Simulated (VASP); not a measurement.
# TaN in VASP: a series of runs

TaN is run at these levels: PBE; tasks: single point.

Everything below comes from runs of VASP 6.6.1. Logs are shortened: lines on timing, memory, paths and dates and some standing lists are left out, and cuts for length are marked.

## (1) The cell of the first run

The cell holds a slab with vacuum, 12 atoms: a = 2.950 Å, b = 4.135 Å, c = 24.901 Å, α = 90.00°, β = 90.00°, γ = 110.90°.

## (2) Single point, PBE

File INCAR:

```
SYSTEM = TaN
PREC = Accurate
ENCUT = 520
EDIFF = 1E-6
ISMEAR = 0
SIGMA = 0.1
LREAL = .FALSE.
LASPH = .TRUE.
NELM = 120
ALGO = Normal
ISIF = 2
LWAVE = .FALSE.
LCHARG = .FALSE.
LDIPOL = .TRUE.
IDIPOL = 3
DIPOL = 0.5 0.5 0.500
GGA = PE
ISYM = 0
NBANDS = 60
GGA_COMPAT = .FALSE.
NELMDL = -8
```

File KPOINTS:

```
Automatic mesh
0
G
  12 9 1
  0 0 0
```

File POSCAR:

```
TaN
1.0
    2.9501846799      0.0000000000      0.0000000000
   -1.4750923400      3.8632593092      0.0000000000
    0.0000000000      0.0000000000     24.9014904014
Ta N
6 6
Direct
    0.4317139151      0.8633982091      0.3026540216
    0.1499005768      0.2998046958      0.3779593473
    0.8695998975      0.7392762986      0.4553061494
    0.5880579262      0.1761978212      0.5321797251
    0.3081990128      0.6165135224      0.6096184440
    0.0179229604      0.0354496921      0.6852609324
    0.7116509593      0.4234306250      0.3160314137
    0.4351031386      0.8701966007      0.3901710382
    0.1555430353      0.3111704598      0.4679867092
    0.8751723950      0.7504320289      0.5448991927
    0.5937187801      0.1875551025      0.6221413872
    0.3295635125      0.6588671630      0.6957916391
```

Potentials or basis: VASP PAW PBE potentials, release 64 (Ta_pv, N).

Run with:

```sh
> cat potpaw_PBE.64/Ta_pv/POTCAR potpaw_PBE.64/N/POTCAR > POTCAR
> mpirun -np 1 vasp_std > vasp.out
```

OUTCAR:

```text
SYSTEM = TaN
   PREC = Accurate
   ENCUT = 520
   EDIFF = 1E-6
   ISMEAR = 0
   LREAL = .FALSE.
   LASPH = .TRUE.
   NELM = 120
   ISIF = 2
   GGA = PE
   ISYM = 0
   NELMDL = -8

 ion  position               nearest neighbor table
   1  0.432  0.863  0.303-   8 2.18   7 2.19   7 2.27   7 2.28   2 2.87   2 2.92   2 2.92
   2  0.150  0.300  0.378-   7 2.19   7 2.19   8 2.22   8 2.24   8 2.24   9 2.24   1 2.87   3 2.90
                             1 2.92   1 2.92   3 2.96   3 2.96
   3  0.870  0.739  0.455-  10 2.23   9 2.23   9 2.24   9 2.24   8 2.25   8 2.25   4 2.90   2 2.90
                             4 2.95   4 2.95   2 2.96   2 2.96
   4  0.588  0.176  0.532-  10 2.23  10 2.23   9 2.24   9 2.24  11 2.24  10 2.24   5 2.90   3 2.90
                             3 2.95   3 2.95   5 2.96   5 2.96
   5  0.308  0.617  0.610-  12 2.15  11 2.23  11 2.24  11 2.24  10 2.25  10 2.25   6 2.89   6 2.89
                             4 2.90   6 2.93   4 2.96   4 2.96
   6  0.018  0.035  0.685-  12 2.09  12 2.09  11 2.23  11 2.23  12 2.42   5 2.89   5 2.89   5 2.93

   7  0.712  0.423  0.316-   2 2.19   2 2.19   1 2.19   1 2.27   1 2.28
   8  0.435  0.870  0.390-   1 2.18   2 2.22   2 2.24   2 2.24   3 2.25   3 2.25
   9  0.156  0.311  0.468-   3 2.23   4 2.24   4 2.24   3 2.24   3 2.24   2 2.24
  10  0.875  0.750  0.545-   3 2.23   4 2.23   4 2.23   4 2.24   5 2.25   5 2.25
  11  0.594  0.188  0.622-   5 2.23   6 2.23   6 2.23   5 2.24   5 2.24   4 2.24
  12  0.330  0.659  0.696-   6 2.09   6 2.09   5 2.15   6 2.42

IMPORTANT INFORMATION: All symmetrisations will be switched off!
NOSYMM: (Re-)initialisation of all symmetry stuff for point group C_1.

----------------------------------------------------------------------------------------

                                     Primitive cell

  volume of cell :     283.8105

  direct lattice vectors                    reciprocal lattice vectors
     2.950184680  0.000000000  0.000000000     0.338961831  0.129424395  0.000000000
    -1.475092340  3.863259309  0.000000000     0.000000000  0.258848791  0.000000000
     0.000000000  0.000000000 24.901490401     0.000000000  0.000000000  0.040158239

  length of vectors
     2.950184680  4.135295624 24.901490401     0.362830259  0.258848791  0.040158239

  position of ions in fractional coordinates (direct lattice)
     0.431713915  0.863398209  0.302654022
     0.149900577  0.299804696  0.377959347
     0.869599898  0.739276299  0.455306149
     0.588057926  0.176197821  0.532179725
     0.308199013  0.616513522  0.609618444
     0.017922960  0.035449692  0.685260932
     0.711650959  0.423430625  0.316031414
     0.435103139  0.870196601  0.390171038
     0.155543035  0.311170460  0.467986709
     0.875172395  0.750432029  0.544899193
     0.593718780  0.187555102  0.622141387
     0.329563513  0.658867163  0.695791639

  ion indices of the primitive-cell ions
   primitive index   ion index
                 1           1
                 2           2
                 3           3
                 4           4
                 5           5
                 6           6
                 7           7
                 8           8
                 9           9
                10          10
                11          11
                12          12

----------------------------------------------------------------------------------------

 KPOINTS: Automatic mesh

Automatic generation of k-mesh.
 Grid dimensions read from file:
 generate k-points for:   12    9    1

 Generating k-lattice:

  Cartesian coordinates                     Fractional coordinates (reciprocal lattice)
     0.028246819  0.010785366  0.000000000     0.083333333  0.000000000  0.000000000
     0.000000000  0.028760977  0.000000000     0.000000000  0.111111111  0.000000000
     0.000000000  0.000000000  0.040158239     0.000000000  0.000000000  1.000000000

  Length of vectors
     0.030235855  0.028760977  0.040158239

  Shift w.r.t. Gamma in fractional coordinates (k-lattice)
     0.000000000  0.000000000  0.000000000

 -----------------------------------------------------------------------------
|                                                                             |
|           W    W    AA    RRRRR   N    N  II  N    N   GGGG   !!!           |
|           W    W   A  A   R    R  NN   N  II  NN   N  G    G  !!!           |
|           W    W  A    A  R    R  N N  N  II  N N  N  G       !!!           |
[... 19 lines left out ...]

 Found     55 irreducible k-points:

 Following reciprocal coordinates:
            Coordinates               Weight
  0.000000  0.000000  0.000000      1.000000
  0.083333 -0.000000  0.000000      2.000000
  0.166667 -0.000000  0.000000      2.000000
  0.250000 -0.000000  0.000000      2.000000
  0.333333 -0.000000  0.000000      2.000000
  0.416667 -0.000000  0.000000      2.000000
[... 16 lines left out ...]
  0.250000  0.222222  0.000000      2.000000
  0.333333  0.222222  0.000000      2.000000
 [... further k-points ...]
   k-points           NKPTS =     55   k-points in BZ     NKDIM =     55   number of bands    NBANDS=     60
   number of dos      NEDOS =    301   number of ions     NIONS =     12
   total plane-waves  NPLWV = 147456
   dimension x,y,z NGX =    24 NGY =   32 NGZ =  192
   dimension x,y,z NGXF=    48 NGYF=   64 NGZF=  384
   ions per type =               6   6
   NGX,Y,Z   is equivalent  to a cutoff of  13.52, 12.86, 12.82 a.u.
   NGXF,Y,Z  is equivalent  to a cutoff of  27.05, 25.73, 25.64 a.u.
 SYSTEM =  TaN
   PREC   = accura    normal or accurate (medium, high low for compatibility)
   ISTART =      0    job   : 0-new  1-cont  2-samecut
   ICHARG =      2    charge: 1-file 2-atom 10-const
   ISPIN  =      1    spin polarized calculation?
   LNONCOLLINEAR =      F non collinear calculations
   LSORBIT =      F    spin-orbit coupling
   LASPH  =      T    aspherical Exc in radial PAW
   ENCUT  =  520.0 eV  38.22 Ry    6.18 a.u.   5.49  7.69 46.30*2*pi/ulx,y,z
   NELM   =    120;   NELMIN=  2; NELMDL= -8     # of ELM steps
   EDIFF  = 0.1E-05   stopping-criterion for ELM
   LREAL  =      F    real-space projection
   EDIFFG = 0.1E-04   stopping-criterion for IOM
   NSW    =      0    number of steps for IOM
   IBRION =     -1    ionic relax: 0-MD 1-quasi-New 2-CG
   NFREE  =      0    steps in history (QN), initial steepest desc. (CG)
   ISIF   =      2    stress and relaxation
   ISYM   =      0    0-nonsym 1-usesym 2-fastsym
   POTIM  = 0.5000    time-step for ionic-motion
   TEBEG  =    0.0;   TEEND  =   0.0 temperature during run
   PSTRESS=    0.0 pullay stress
   NELECT =      96.0000    total number of electrons
   NUPDOWN=      -1.0000    fix difference up-down
   EMIN   =  10.00;   EMAX   =-10.00  energy-range for DOS
   EFERMI =   0.00;   METHOD = LEGACY
   ISMEAR =     0;   SIGMA  =   0.10  broadening in eV -4-tet -1-fermi 0-gaus
   EFERMI_NEDOS =   21; number of points for ismear=-14 and -15
   IALGO  =     38    algorithm
   IMIX   =      4    mixing-type and parameters
     AMIX     =   0.40;   BMIX     =  1.00
     AMIX_MAG =   1.60;   BMIX_MAG =  1.00
  volume/ion in A,a.u.               =      23.65       159.60
  Fermi-wavevector in a.u.,A,eV,Ry     =   1.140659  2.155533 17.702576  1.301103
  Thomas-Fermi vector in A             =   2.277360
   LORBIT       =      0    0 simple, 1 ext, 2 COOP (PROOUT), +10 PAW based schemes
   GGA     = PE    functional components
   LHFCALC =     F    Hartree Fock is set to
   AEXX    =    0.0000 exact exchange contribution
   IVDW    =     0    specifies the selected vdW correction
   LEPSILON=     F    determine dielectric tensor
   LRPA    =     F    only Hartree local field effects (RPA)
 non-spin polarized calculation
 Gauss-broadening in eV      SIGMA  =   0.10
  energy-cutoff  :      520.00
  volume of cell :      283.81
 maximum number of plane-waves:      7696
 NGX is ok and might be reduce to    24

 dipolmoment           0.000000      0.000000      0.000454 electrons x Angstroem

 number of electron      96.0000002 magnetization

 dipolmoment           0.000000      0.000000     -0.029071 electrons x Angstroem

 Free energy of the ion-electron system (eV)
  ---------------------------------------------------
  ext. energy  EPLUGINS =         0.00000000
  ---------------------------------------------------
  free energy    TOTEN  =      -130.39593221 eV

  energy without entropy =     -130.36029418  energy(sigma->0) =     -130.37811319

 E-fermi :   1.6896     XC(G=0):  -7.0081

 val. band max:        1.6809782514   @ k =   0.0833  -0.0000   0.0000
 cond. band min:       1.6923238721   @ k =  -0.4167   0.1111   0.0000
 fundamental gap:      0.0113456208
 Fermi energy:         1.6895854524

 k-point     1 :       0.0000    0.0000    0.0000
  band No.  band energies     occupation
      1     -33.8399      2.00000
      2     -33.7926      2.00000
      3     -33.7304      2.00000
      4     -33.6509      2.00000
      5     -33.6386      2.00000
      6     -33.5200      2.00000
[... 1501 lines left out ...]
     59       4.9845      0.00000
     60       5.1627      0.00000

 [... further k-points ...]

------------------------ aborting loop because EDIFF is reached ----------------------------------------

 vacuum level on the upper side and lower side of the slab       (xc-potential included)        -0.418         0.005

  FORCE on cell =-STRESS in cart. coord.  units (eV):
  Direction    XX          YY          ZZ          XY          YZ          ZX
  --------------------------------------------------------------------------------------
  -------------------------------------------------------------------------------------
  Total       -2.2440811    -10.0266794      0.4731484     -0.0014702     -0.0846353     -0.0006224
  in kB      -12.6683698    -56.6029812      2.6710347     -0.0082996     -0.4777865     -0.0035139
  external PRESSURE =     -22.2001054 kB  Pullay stress =       0.0000000 kB

 VOLUME and BASIS-vectors are now :
 -----------------------------------------------------------------------------
  energy-cutoff  :      520.00
  volume of cell :      283.81
      direct lattice vectors                 reciprocal lattice vectors
     2.950184680  0.000000000  0.000000000     0.338961831  0.129424395  0.000000000
    -1.475092340  3.863259309  0.000000000     0.000000000  0.258848791  0.000000000
     0.000000000  0.000000000 24.901490401     0.000000000  0.000000000  0.040158239

 POSITION                                       TOTAL-FORCE (eV/Angst)
 -----------------------------------------------------------------------------------
      0.00004      3.33553      7.53654         0.000079      0.007389     -0.029399
     -0.00001      1.15822      9.41175        -0.000078     -0.003156      0.003194
      1.47498      2.85602     11.33780         0.000051      0.000187      0.000299
      1.47497      0.68070     13.25207        -0.000027      0.000553      0.005484
     -0.00017      2.38175     15.18041         0.000321     -0.008605     -0.008035
      0.00058      0.13695     17.06402        -0.000444      0.029132      0.028484
      1.47490      1.63582      7.86965        -0.000033      0.001133     -0.028156
      0.00001      3.36180      9.71584        -0.000047     -0.000547     -0.003625
     -0.00012      1.20213     11.65357         0.000014     -0.002305     -0.000257
      1.47496      2.89911     13.56880         0.000016      0.009770     -0.005467
      1.47492      0.72457     15.49225        -0.000083      0.007526     -0.005982
      0.00038      2.54537     17.32625         0.000232     -0.041076      0.043460
 -----------------------------------------------------------------------------------
    total drift:                                0.000267      0.000337     -0.000293

  FREE ENERGIE OF THE ION-ELECTRON SYSTEM (eV)
  ---------------------------------------------------
  free  energy   TOTEN  =      -130.3959322069 eV

  energy  without entropy=     -130.3602941817  energy(sigma->0) =     -130.37811319

 vacuum level on the upper side and lower side of the slab         5.224         5.624
```

It took 68 min on 1 thread of Intel Xeon 6975P-C (Granite Rapids), shared host; peak memory 0.82 GiB.

What came out:

```
Free energy            : -130.3959 eV
Largest force          : 0.060 eV/Å
Band gap on the k mesh : zero (bands 48 and 49 overlap by 0.49 eV)
```

Forces on the atoms (eV/Å):
```
Ta   0.000  0.007 -0.029
Ta   0.000 -0.003  0.003
Ta   0.000  0.000  0.000
Ta   0.000  0.001  0.005
Ta   0.000 -0.009 -0.008
Ta   0.000  0.029  0.028
N    0.000  0.001 -0.028
N    0.000 -0.001 -0.004
N    0.000 -0.002  0.000
N    0.000  0.010 -0.005
N    0.000  0.008 -0.006
N    0.000 -0.041  0.043
```

Levels at points of the mesh, in eV from the Fermi level:
```
           k point  band 44  band 45  band 46  band 47  band 48  band 49  band 50  band 51  band 52  band 53
(0.00, 0.00, 0.00)    -2.25    -1.80    -1.18    -0.55    -0.03     0.23     0.71     1.13     1.77     2.28
(0.50, 0.00, 0.00)    -1.79    -1.27    -0.86    -0.58     0.28     0.62     1.77     2.10     2.27     2.70
```

Caveat: spin-orbit coupling is left out, which moves the levels of the heavy elements.

## (3) Single point, PBE

INCAR is that of step 2.

KPOINTS is that of step 2.

File POSCAR:

```
TaN
1.0
    2.9501846799      0.0000000000      0.0000000000
   -1.4750923400      3.8632593092      0.0000000000
    0.0000000000      0.0000000000     24.9014904014
Ta N
6 6
Direct
    0.4322387421      0.8644774841      0.3011867916
    0.1509252325      0.3018504651      0.3781467432
    0.8696117230      0.7392234460      0.4551066949
    0.5882982135      0.1765964270      0.5320666465
    0.3069847040      0.6139694080      0.6090265982
    0.0256711945      0.0513423889      0.6859865498
    0.7186864905      0.4373729810      0.3140134502
    0.4373729810      0.8747459619      0.3909734018
    0.1560594714      0.3121189429      0.4679333535
    0.8747459619      0.7494919238      0.5448933051
    0.5934324524      0.1868649048      0.6218532568
    0.3121189429      0.6242378857      0.6988132084
```

Potentials or basis: VASP PAW PBE potentials, release 64 (Ta_pv, N).

Run with:

```sh
> cat potpaw_PBE.64/Ta_pv/POTCAR potpaw_PBE.64/N/POTCAR > POTCAR
> mpirun -np 1 vasp_std > vasp.out
```

Run time: 76 min. Hardware: 1 thread of Oxide Virtual Turin-like, shared host; peak memory 0.79 GiB.

It converged, with:

```
Free energy            : -130.1510 eV
Largest force          : 1.776 eV/Å
Band gap on the k mesh : zero (bands 48 and 49 overlap by 0.54 eV)
```

Forces on the atoms (eV/Å):
```
Ta   0.001  0.265  0.462
Ta   0.002  0.221 -0.617
Ta  -0.001  0.101  0.101
Ta   0.000 -0.082  0.019
Ta  -0.002  0.309  1.126
Ta   0.003 -1.573  0.093
N   -0.002 -0.493  0.436
N    0.000 -0.079 -0.442
N    0.000 -0.020 -0.055
N    0.002  0.051 -0.142
N   -0.006 -0.169  0.018
N    0.002  1.470 -0.998
```

Levels at points of the mesh, in eV from the Fermi level:
```csv
k point,band 46,band 47,band 48,band 49,band 50,band 51
"(0.00, 0.00, 0.00)",-1.09,-0.59,-0.20,-0.04,0.92,1.16
"(0.50, 0.00, 0.00)",-0.72,-0.45,0.33,0.74,1.70,2.15
```

Caveat: spin-orbit coupling is left out, which moves the levels of the heavy elements.
